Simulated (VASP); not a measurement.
# HfO2 in VASP: notebook, part 2 of 2

VASP 6.6.1.

## (4) Single point, PBE+D3(BJ)

File INCAR:

```
SYSTEM = HfO2
  ALGO = Normal
  DIPOL = 0.5 0.5 0.500
  EDIFF = 1E-6
  ENCUT = 520
  GGA = PE
  GGA_COMPAT = .False.
  IDIPOL = 3
  ISIF = 2
  ISMEAR = 0
  IVDW = 12
  LASPH = .True.
  LCHARG = .False.
  LDIPOL = .True.
  LREAL = .False.
  LWAVE = .False.
  NBANDS = 18
  NELM = 120
  NELMDL = -8
  PREC = Accurate
  SIGMA = 0.02
```

File KPOINTS:

```
k-points
0
Gamma
  9 9 1
  0 0 0
```

File POSCAR:

```
HfO2
1.0
    3.4160000000      0.0000000000      0.0000000000
   -1.7080000000      2.9583427793      0.0000000000
    0.0000000000      0.0000000000     32.0000000000
Hf O
1 2
Direct
    0.0000000000      0.0000000000      0.5000000000
    0.3333333333      0.6666666667      0.5335937500
    0.6666666667      0.3333333333      0.4664062500
```

Potentials or basis: VASP PAW PBE potentials, release 64 (Hf_pv, O).

On the command line:

```console
cat potpaw_PBE.64/Hf_pv/POTCAR potpaw_PBE.64/O/POTCAR > POTCAR
mpirun -np 1 vasp_std > vasp.out
```

OUTCAR:

```text
SYSTEM = HfO2
   EDIFF = 1E-6
   ENCUT = 520
   GGA = PE
   ISIF = 2
   ISMEAR = 0
   IVDW = 12
   LASPH = .True.
   LREAL = .False.
   NELM = 120
   NELMDL = -8
   PREC = Accurate
 IVDW          = 12

 ion  position               nearest neighbor table
   1  0.000  0.000  0.500-   2 2.25   3 2.25   2 2.25   3 2.25   3 2.25   2 2.25
   2  0.333  0.667  0.534-   1 2.25   1 2.25   1 2.25
   3  0.667  0.333  0.466-   1 2.25   1 2.25   1 2.25

  LATTYP: Found a hexagonal cell.
 ALAT       =     3.4160000000
 C/A-ratio  =     9.3676814988

  Lattice vectors:

 A1 = (   3.4160000000,   0.0000000000,   0.0000000000)
 A2 = (  -1.7080000000,   2.9583427793,   0.0000000000)
 A3 = (   0.0000000000,   0.0000000000,  32.0000000000)

Analysis of symmetry for initial positions (statically):
=====================================================================
 Subroutine PRICEL returns:
 Original cell was already a primitive cell.

 Routine SETGRP: Setting up the symmetry group for a
 hexagonal supercell.

 Subroutine GETGRP returns: Found 12 space group operations
 (whereof 12 operations were pure point group operations)
 out of a pool of 24 trial point group operations.

The static configuration has the point symmetry D_3d.

Analysis of symmetry for dynamics (positions and initial velocities):
=====================================================================
 Subroutine PRICEL returns:
 Original cell was already a primitive cell.

 Routine SETGRP: Setting up the symmetry group for a
 hexagonal supercell.

 Subroutine GETGRP returns: Found 12 space group operations
 (whereof 12 operations were pure point group operations)
 out of a pool of 24 trial point group operations.

The dynamic configuration has the point symmetry D_3d.

 Subroutine INISYM returns: Found 12 space group operations
 (whereof 12 operations are pure point group operations),
 and found     1 'primitive' translations

----------------------------------------------------------------------------------------

                                     Primitive cell
[... 108 lines left out ...]
   IVDW    =    12    specifies the selected vdW correction
   LEPSILON=     F    determine dielectric tensor
   LRPA    =     F    only Hartree local field effects (RPA)
 non-spin polarized calculation
 Gauss-broadening in eV      SIGMA  =   0.02
  energy-cutoff  :      520.00
  volume of cell :      323.38
 maximum number of plane-waves:      8759
 NGX is ok and might be reduce to    28
   NGX = 13   NGY = 13   NGZ =119

 dipolmoment           0.000000      0.000000      0.000000 electrons x Angstroem

 number of electron      21.9999999 magnetization

 dipolmoment           0.000000      0.000000     -0.000000 electrons x Angstroem

 Free energy of the ion-electron system (eV)
  ---------------------------------------------------
  ext. energy  EPLUGINS =         0.00000000
  ---------------------------------------------------
  free energy    TOTEN  =       -29.03597747 eV

  energy without entropy =      -29.03597747  energy(sigma->0) =      -29.03597747

 E-fermi :  -6.7439     XC(G=0):  -1.7154

 val. band max:       -6.8481253224   @ k =   0.2222   0.1111   0.0000
 cond. band min:      -2.8712072371   @ k =   0.4444  -0.0000   0.0000
 fundamental gap:      3.9769180852
 Fermi energy:        -6.7439024747

 k-point     1 :       0.0000    0.0000    0.0000
  band No.  band energies     occupation
      1     -36.7830      2.00000
      2     -36.4506      2.00000
      3     -36.4506      2.00000
      4     -23.2055      2.00000
      5     -22.0346      2.00000
      6      -9.6064      2.00000
[... 229 lines left out ...]
      5     -22.3501      2.00000
      6      -9.3872      2.00000
[... 10 lines left out ...]
     17       4.6655      0.00000
     18       5.1142      0.00000

------------------------ aborting loop because EDIFF is reached ----------------------------------------

 vacuum level on the upper side and lower side of the slab       (xc-potential included)        -0.007        -0.007

 Edisp (eV)   -0.28279

 E8    (eV) :    -0.1278

  FORCE on cell =-STRESS in cart. coord.  units (eV):
  Direction    XX          YY          ZZ          XY          YZ          ZX
  --------------------------------------------------------------------------------------
  -------------------------------------------------------------------------------------
  Total      -8.96837    -8.96837    -5.43759     0.00000     0.00000     0.00000
  in kB     -44.43324   -44.43324   -26.94022     0.00000     0.00000     0.00000
  external pressure =      -38.60 kB  Pullay stress =        0.00 kB

 VOLUME and BASIS-vectors are now :
 -----------------------------------------------------------------------------
  energy-cutoff  :      520.00
  volume of cell :      323.38
      direct lattice vectors                 reciprocal lattice vectors
     3.416000000  0.000000000  0.000000000     0.292740047  0.169013545  0.000000000
    -1.708000000  2.958342779  0.000000000     0.000000000  0.338027090  0.000000000
     0.000000000  0.000000000 32.000000000     0.000000000  0.000000000  0.031250000

 POSITION                                       TOTAL-FORCE (eV/Angst)
 -----------------------------------------------------------------------------------
      0.00000      0.00000     16.00000         0.000000      0.000000      0.000000
     -0.00000      1.97223     17.07500        -0.000000     -0.000000     -2.507290
      1.70800      0.98611     14.92500         0.000000      0.000000      2.507290
 -----------------------------------------------------------------------------------
    total drift:                                0.000000      0.000000      0.000000

  FREE ENERGIE OF THE ION-ELECTRON SYSTEM (eV)
  ---------------------------------------------------
  free  energy   TOTEN  =       -29.3187680738 eV

  energy  without entropy=      -29.3187680738  energy(sigma->0) =      -29.31876807

 vacuum level on the upper side and lower side of the slab         1.213         1.213
```

stdout:

```text
POSCAR found type information on POSCAR HfO
 POSCAR found :  2 types and       3 ions
 scaLAPACK will be used
 LDA part: xc-table for (Slater+PW92), standard interpolation
 POSCAR, INCAR and KPOINTS ok, starting setup
 FFT: planning ... GRIDC
 FFT: planning ... GRID_SOFT
 FFT: planning ... GRID
 WAVECAR not read
 entering main loop
```

It took 2.8 min on 1 thread of Intel Xeon 8481C, shared host; peak memory 0.48 GiB.

What came out:

```yaml
Free_energy: -29.3188 eV
Largest_force: 2.507 eV/Å
Band_gap_on_the_k_mesh: 3.98 eV (least direct gap 4.17 eV)
Dispersion_energy_per_atom: -0.094 eV
```

Forces in eV/Å, atoms in the order of the input:
```
Hf   0.000  0.000  0.000
O    0.000  0.000 -2.507
O    0.000  0.000  2.507
```

Levels at points of the mesh, in eV from the valence-band top:
```tsv
k point	band 8	band 9	band 10	band 11	band 12	band 13	band 14	band 15
(0.00, 0.00, 0.00)	-2.74	-0.33	-0.26	-0.26	4.36	4.36	4.56	6.33
```

Caveat: spin-orbit coupling is left out, which moves the levels of the heavy elements.

## (5) Summary

| cell | gap on the mesh (eV) | largest force (eV/Å) |
| --- | --- | --- |
| a = 3.416, b = 3.416, c = 32.000 Å, angles 90.0, 90.0, 120.0°, 3 atoms, atomic positions A | 4.28 | 0.14 |
| a = 3.502, b = 3.502, c = 32.000 Å, angles 90.0, 90.0, 120.0°, 3 atoms, atomic positions B | 4.02 | 1.97 |
| a = 3.416, b = 3.416, c = 32.000 Å, angles 90.0, 90.0, 120.0°, 3 atoms, atomic positions C | 3.98 | 2.51 |

Alike in all rows: task single point; level PBE+D3(BJ); potentials or basis VASP PAW PBE potentials, release 64 (Hf_pv, O); no spin polarisation; k mesh 9 × 9 × 1; cutoff (eV) 520; smearing gaussian 0.02 eV.

Caveats: spin-orbit coupling is left out, which moves the levels of the heavy elements.

Total energies depend on the potentials used, so only differences within one code and one set of settings carry meaning.
